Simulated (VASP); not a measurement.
# LaYb2Al2 (I4/mmm) in VASP: relaxation of cell and atoms with PBE

Aim: the relaxation of cell and atoms of LaYb2Al2 with PBE.

Program: VASP 6.6.1. These are calculated values, not measurements. Logs are shortened: lines on timing, memory, paths and dates and some standing lists are left out, and cuts for length are marked.

## (1) The cell of the first run

It takes space group I4/mmm (No. 139, tetragonal). The conventional cell has a = 4.621 Å, b = 4.621 Å, c = 11.860 Å, α = 90.00°, β = 90.00°, γ = 90.00°. Within 3.6 Å of Al (site symmetry -4m2) lie 4 Yb at 2.76 Å and 4 Al at 3.27 Å. Within 4.7 Å of La (site symmetry 4/mmm) lie 10 Yb at 3.57 to 4.48 Å and 8 Al at 3.76 Å and 4 La at 4.62 Å. Within 3.6 Å of Yb (site symmetry 4mm) lie 4 Al at 2.76 Å and 1 Yb at 2.89 Å and 4 La at 3.57 Å.

## (2) Relaxation of cell and atoms, PBE

Contents of INCAR:

```
PREC = Accurate
ENCUT = 690
EDIFF = 1E-7
ISMEAR = -5
SIGMA = 0.1
LREAL = False
LASPH = True
NELM = 300
ALGO = Normal
ISIF = 3
LWAVE = False
LCHARG = False
GGA = PE
IBRION = 2
NSW = 60
EDIFFG = -0.01
GGA_COMPAT = False
NELMIN = 4
LMAXMIX = 6
AMIX = 0.1
BMIX = 1E-4
AMIX_MAG = 0.4
BMIX_MAG = 1E-4
KPAR = 4
```

Contents of KPOINTS:

```
Automatic mesh
0
Gamma
  4 4 4
```

Contents of POSCAR:

```
LaYb2Al2
1.0
    0.0000000000      4.6213780000      0.0000000000
    4.6213780000      0.0000000000      0.0000000000
    2.3106890000      2.3106890000     -5.9301580000
Al La Yb
2 1 2
Direct
    0.7500000000      0.2500000000      0.5000000000
    0.2500000000      0.7500000000      0.5000000000
    0.0000000000      0.0000000000      0.0000000000
    0.3780000000      0.3780000000      0.2440000000
    0.6220000000      0.6220000000      0.7560000000
```

Potentials or basis: VASP PAW PBE potentials, release 64 (Al, La, Yb).

Started as:

```
$ cat potpaw_PBE.64/Al/POTCAR potpaw_PBE.64/La/POTCAR potpaw_PBE.64/Yb/POTCAR > POTCAR
$ mpirun -np 4 vasp_std > vasp.out
```

OUTCAR:

```text
PREC = Accurate
   ENCUT = 690
   EDIFF = 1E-7
   ISMEAR = -5
   LREAL = False
   LASPH = True
   NELM = 300
   ISIF = 3
   GGA = PE
   IBRION = 2
   NSW = 60
   EDIFFG = -0.01
   NELMIN = 4
   AMIX = 0.1
   AMIX_MAG = 0.4

 ion  position               nearest neighbor table
   1  0.750  0.250  0.500-   4 2.76   4 2.76   5 2.76   5 2.76   2 3.27   2 3.27   2 3.27   2 3.27

   2  0.250  0.750  0.500-   4 2.76   4 2.76   5 2.76   5 2.76   1 3.27   1 3.27   1 3.27   1 3.27

   3  0.000  0.000  0.000-   5 3.57   5 3.57   5 3.57   4 3.57   5 3.57   4 3.57   4 3.57   4 3.57

   4  0.378  0.378  0.244-   1 2.76   2 2.76   2 2.76   1 2.76   5 2.89   3 3.57   3 3.57   3 3.57
                             3 3.57
   5  0.622  0.622  0.756-   2 2.76   1 2.76   1 2.76   2 2.76   4 2.89   3 3.57   3 3.57   3 3.57
                             3 3.57

  LATTYP: Found a body centered tetragonal cell.
 ALAT       =     4.6213780000
 C/A-ratio  =     2.5664024886

  Lattice vectors:

 A1 = (  -2.3106890000,   2.3106890000,   5.9301580000)
 A2 = (   2.3106890000,  -2.3106890000,   5.9301580000)
 A3 = (   2.3106890000,   2.3106890000,  -5.9301580000)

Analysis of symmetry for initial positions (statically):
=====================================================================
 Subroutine PRICEL returns:
 Original cell was already a primitive cell.

 Routine SETGRP: Setting up the symmetry group for a
 body centered tetragonal supercell.

 Subroutine GETGRP returns: Found 16 space group operations
 (whereof 16 operations were pure point group operations)
 out of a pool of 16 trial point group operations.

The static configuration has the point symmetry D_4h.

Analysis of symmetry for dynamics (positions and initial velocities):
=====================================================================
 Subroutine PRICEL returns:
 Original cell was already a primitive cell.

 Routine SETGRP: Setting up the symmetry group for a
 body centered tetragonal supercell.

 Subroutine GETGRP returns: Found 16 space group operations
 (whereof 16 operations were pure point group operations)
 out of a pool of 16 trial point group operations.

The dynamic configuration has the point symmetry D_4h.

 Subroutine INISYM returns: Found 16 space group operations
 (whereof 16 operations are pure point group operations),
 and found     1 'primitive' translations

----------------------------------------------------------------------------------------

                                     Primitive cell

  volume of cell :     126.6512

  direct lattice vectors                    reciprocal lattice vectors
     0.000000000  4.621378000  0.000000000     0.000000000  0.216385675  0.084314786
     4.621378000  0.000000000  0.000000000     0.216385675  0.000000000  0.084314786
     2.310689000  2.310689000 -5.930158000     0.000000000  0.000000000 -0.168629571

  length of vectors
     4.621378000  4.621378000  6.770918787     0.232232090  0.232232090  0.168629571

  position of ions in fractional coordinates (direct lattice)
     0.750000000  0.250000000  0.500000000
     0.250000000  0.750000000  0.500000000
     0.000000000  0.000000000  0.000000000
     0.378000000  0.378000000  0.244000000
     0.622000000  0.622000000  0.756000000

  ion indices of the primitive-cell ions
   primitive index   ion index
                 1           1
                 2           2
                 3           3
                 4           4
                 5           5

----------------------------------------------------------------------------------------

 KPOINTS: Automatic mesh

Automatic generation of k-mesh.
 Grid dimensions read from file:
 generate k-points for:    4    4    4

 Generating k-lattice:

  Cartesian coordinates                     Fractional coordinates (reciprocal lattice)
     0.000000000  0.054096419  0.021078696     0.250000000  0.000000000 -0.000000000
     0.054096419  0.000000000  0.021078696     0.000000000  0.250000000 -0.000000000
     0.000000000  0.000000000 -0.042157393     0.000000000  0.000000000  0.250000000

  Length of vectors
     0.058058022  0.058058022  0.042157393

  Shift w.r.t. Gamma in fractional coordinates (k-lattice)
     0.000000000  0.000000000  0.000000000

 TETIRR: Found    116 inequivalent tetrahedra from      384

 Subroutine IBZKPT returns following result:
 ===========================================

 Found     13 irreducible k-points:

 Following reciprocal coordinates:
            Coordinates               Weight
  0.000000  0.000000  0.000000      1.000000
  0.250000  0.000000 -0.000000      8.000000
  0.500000  0.000000 -0.000000      4.000000
  0.250000  0.250000 -0.000000      8.000000
  0.500000  0.250000 -0.000000     16.000000
 -0.250000  0.250000  0.000000      4.000000
  0.500000  0.500000 -0.000000      2.000000
  0.000000  0.000000  0.250000      2.000000
  0.500000  0.000000  0.250000      4.000000
 -0.250000  0.000000  0.250000      8.000000
  0.500000  0.500000  0.250000      2.000000
 -0.250000 -0.250000  0.250000      4.000000
  0.000000  0.000000  0.500000      1.000000
   k-points           NKPTS =     13   k-points in BZ     NKDIM =     13   number of bands    NBANDS=     39
   number of dos      NEDOS =    301   number of ions     NIONS =      5
   total plane-waves  NPLWV =  96000
   dimension x,y,z NGX =    40 NGY =   40 NGZ =   60
   dimension x,y,z NGXF=    80 NGYF=   80 NGZF=  120
   ions per type =               2   1   2
   NGX,Y,Z   is equivalent  to a cutoff of  14.39, 14.39, 14.73 a.u.
   NGXF,Y,Z  is equivalent  to a cutoff of  28.78, 28.78, 29.46 a.u.
 SYSTEM =  unknown system
   PREC   = accura    normal or accurate (medium, high low for compatibility)
   ISTART =      0    job   : 0-new  1-cont  2-samecut
   ICHARG =      2    charge: 1-file 2-atom 10-const
   ISPIN  =      1    spin polarized calculation?
   LNONCOLLINEAR =      F non collinear calculations
   LSORBIT =      F    spin-orbit coupling
   LASPH  =      T    aspherical Exc in radial PAW
   ENCUT  =  690.0 eV  50.71 Ry    7.12 a.u.   9.90  9.90 14.50*2*pi/ulx,y,z
   NELM   =    300;   NELMIN=  4; NELMDL= -5     # of ELM steps
   EDIFF  = 0.1E-06   stopping-criterion for ELM
   LREAL  =      F    real-space projection
   EDIFFG = -.1E-01   stopping-criterion for IOM
   NSW    =     60    number of steps for IOM
   IBRION =      2    ionic relax: 0-MD 1-quasi-New 2-CG
   NFREE  =      1    steps in history (QN), initial steepest desc. (CG)
   ISIF   =      3    stress and relaxation
   ISYM   =      2    0-nonsym 1-usesym 2-fastsym
   POTIM  = 0.5000    time-step for ionic-motion
   TEBEG  =    0.0;   TEEND  =   0.0 temperature during run
   PSTRESS=    0.0 pullay stress
   NELECT =      65.0000    total number of electrons
   NUPDOWN=      -1.0000    fix difference up-down
   EMIN   =  10.00;   EMAX   =-10.00  energy-range for DOS
   EFERMI =   0.00;   METHOD = LEGACY
   ISMEAR =    -5;   SIGMA  =   0.10  broadening in eV -4-tet -1-fermi 0-gaus
   EFERMI_NEDOS =   21; number of points for ismear=-14 and -15
   IALGO  =     38    algorithm
   IMIX   =      4    mixing-type and parameters
     AMIX     =   0.10;   BMIX     =  0.00
     AMIX_MAG =   0.40;   BMIX_MAG =  0.00
  volume/ion in A,a.u.               =      25.33       170.94
  Fermi-wavevector in a.u.,A,eV,Ry     =   1.310719  2.476899 23.374589  1.717984
  Thomas-Fermi vector in A             =   2.441230
   LORBIT       =      0    0 simple, 1 ext, 2 COOP (PROOUT), +10 PAW based schemes
   GGA     = PE    functional components
   LHFCALC =     F    Hartree Fock is set to
   AEXX    =    0.0000 exact exchange contribution
   IVDW    =     0    specifies the selected vdW correction
   LEPSILON=     F    determine dielectric tensor
   LRPA    =     F    only Hartree local field effects (RPA)
 conjugate gradient relaxation of ions
 non-spin polarized calculation
 Fermi weights with tetrahedron method with Bloechl corrections
  energy-cutoff  :      690.00
  volume of cell :      126.65
 maximum number of plane-waves:      5226
   NGX = 19   NGY = 19   NGZ = 29

--------------------------------------- Ionic step        1  -------------------------------------------

 number of electron      65.0000002 magnetization

 Free energy of the ion-electron system (eV)
  ---------------------------------------------------
  ext. energy  EPLUGINS =         0.00000000
  ---------------------------------------------------
  free energy    TOTEN  =       -18.56667487 eV

  energy without entropy =      -18.56667487  energy(sigma->0) =      -18.56667487

 E-fermi :   5.0035     XC(G=0): -10.1581

 val. band max:        5.1521978220   @ k =   0.5000   0.5000   0.2500
 cond. band min:       4.9540896030   @ k =  -0.2500  -0.2500   0.2500
 fundamental gap:     -0.1981082189
 Fermi energy:         5.0035380922

 k-point     1 :       0.0000    0.0000    0.0000
  band No.  band energies     occupation
      1     -46.4476      2.00000
      2     -46.3843      2.00000
      3     -27.6957      2.00000
      4     -19.3294      2.00000
      5     -18.7732      2.00000
      6     -18.7732      2.00000
[... 645 lines left out ...]
  FREE ENERGIE OF THE ION-ELECTRON SYSTEM (eV)
  ---------------------------------------------------
  free  energy   TOTEN  =       -18.8765955090 eV

  energy  without entropy=      -18.8765955090  energy(sigma->0) =      -18.87659551

[... ionic steps 4 to 18 ...]

--------------------------------------- Ionic step       19  -------------------------------------------

 number of electron      65.0000001 magnetization

------------------------ aborting loop because EDIFF is reached ----------------------------------------

  FORCE on cell =-STRESS in cart. coord.  units (eV):
  Direction    XX          YY          ZZ          XY          YZ          ZX
  --------------------------------------------------------------------------------------
  -------------------------------------------------------------------------------------
  Total       -0.0816541     -0.0816541     -0.0272691      0.0000000     -0.0000000      0.0000000
  in kB       -0.9102657     -0.9102657     -0.3039916      0.0000000     -0.0000000      0.0000000
  external PRESSURE =      -0.7081744 kB  Pullay stress =       0.0000000 kB
[... 63 lines left out ...]
  energy  without entropy=      -18.9687193082  energy(sigma->0) =      -18.96871931

--------------------------------------- Ionic step       21  -------------------------------------------

 number of electron      65.0000003 magnetization

 Free energy of the ion-electron system (eV)
  ---------------------------------------------------
  ext. energy  EPLUGINS =         0.00000000
  ---------------------------------------------------
  free energy    TOTEN  =       -18.96870539 eV

  energy without entropy =      -18.96870539  energy(sigma->0) =      -18.96870539

 E-fermi :   4.2967     XC(G=0):  -9.6270

 val. band max:        4.2787411705   @ k =   0.2500   0.2500  -0.0000
 cond. band min:       4.2310468057   @ k =  -0.2500  -0.2500   0.2500
 fundamental gap:     -0.0476943649
 Fermi energy:         4.2967459537

 k-point     1 :       0.0000    0.0000    0.0000
  band No.  band energies     occupation
      1     -47.2196      2.00000
      2     -47.1933      2.00000
      3     -28.7928      2.00000
      4     -19.8627      2.00000
      5     -19.5331      2.00000
      6     -19.5331      2.00000
[... 567 lines left out ...]
  FREE ENERGIE OF THE ION-ELECTRON SYSTEM (eV)
  ---------------------------------------------------
  free  energy   TOTEN  =       -18.9687053863 eV

  energy  without entropy=      -18.9687053863  energy(sigma->0) =      -18.96870539

 reached required accuracy - stopping structural energy minimisation
```

It took 57 min on 4 MPI ranks of AMD EPYC 7R13 (Zen 3), shared host; peak memory 0.39 GiB.

What came out:

| Quantity | Value |
| --- | --- |
| Free energy | -18.9687 eV |
| Relaxed volume | 28.70 Å³/atom |
| Relaxed cell | a = 4.609 Å, b = 4.609 Å, c = 7.501 Å, α = 72.11°, β = 72.11°, γ = 90.00° |
| Space group after relaxing (to 0.1 Å) | I4/mmm (No. 139) |
| Energy gained by relaxing | 80.4 meV/atom |
| Ionic steps | 21 |
| Pressure after relaxing | 0.0 GPa |
| Band gap on the k mesh | zero (an odd number of electrons rules out a gap without spin polarisation) |

The path:
```csv
step,energy change (eV),largest force (eV/Å),pressure (GPa),volume (Å³)
1,0.0000,0.5282,5.93,126.65
2,-0.3100,0.2190,0.02,144.62
3,-0.3099,0.2401,-0.12,145.31
4,-0.3427,0.0323,-0.23,146.04
5,-0.3569,0.1174,-0.24,146.57
6,-0.3571,0.3904,-0.37,147.54
7,-0.3613,0.2542,-0.26,147.05
8,-0.3743,0.2634,-1.01,145.91
9,-0.3963,0.1907,0.51,142.46
10,-0.4019,0.0438,0.06,143.74
11,-0.4017,0.0018,-0.25,144.10
12,-0.4019,0.0191,-0.01,143.95
13,-0.4018,0.0121,-0.01,144.00
14,-0.4018,0.0074,-0.18,144.05
15,-0.4018,0.0236,-0.01,143.65
16,-0.4018,0.0165,-0.18,143.73
17,-0.4018,0.0221,-0.01,143.68
18,-0.4018,0.0182,0.00,143.71
19,-0.4018,0.0176,-0.07,143.72
20,-0.4020,0.0033,0.10,143.49
21,-0.4020,0.0011,0.03,143.51
```

Final structure:
```cif
data_structure
_symmetry_space_group_name_H-M 'P 1'
_symmetry_Int_Tables_number 1
_cell_length_a 4.6089
_cell_length_b 4.6089
_cell_length_c 7.5010
_cell_angle_alpha 72.108
_cell_angle_beta 72.108
_cell_angle_gamma 90.000
_cell_volume 143.51
loop_
_atom_site_label
_atom_site_type_symbol
_atom_site_fract_x
_atom_site_fract_y
_atom_site_fract_z
_atom_site_occupancy
Al1 Al 0.75000 0.25000 0.50000 1
Al2 Al 0.25000 0.75000 0.50000 1
La1 La 0.00000 0.00000 0.00000 1
Yb1 Yb 0.38454 0.38454 0.23091 1
Yb2 Yb 0.61546 0.61546 0.76909 1
```

Caveat: the k points lie up to 0.36 Å⁻¹ apart in the final cell, too coarse for converged energies and pressures of a metal; spin-orbit coupling is left out, which moves the levels of the heavy elements; tetrahedron occupations give inexact forces and stress in metals.
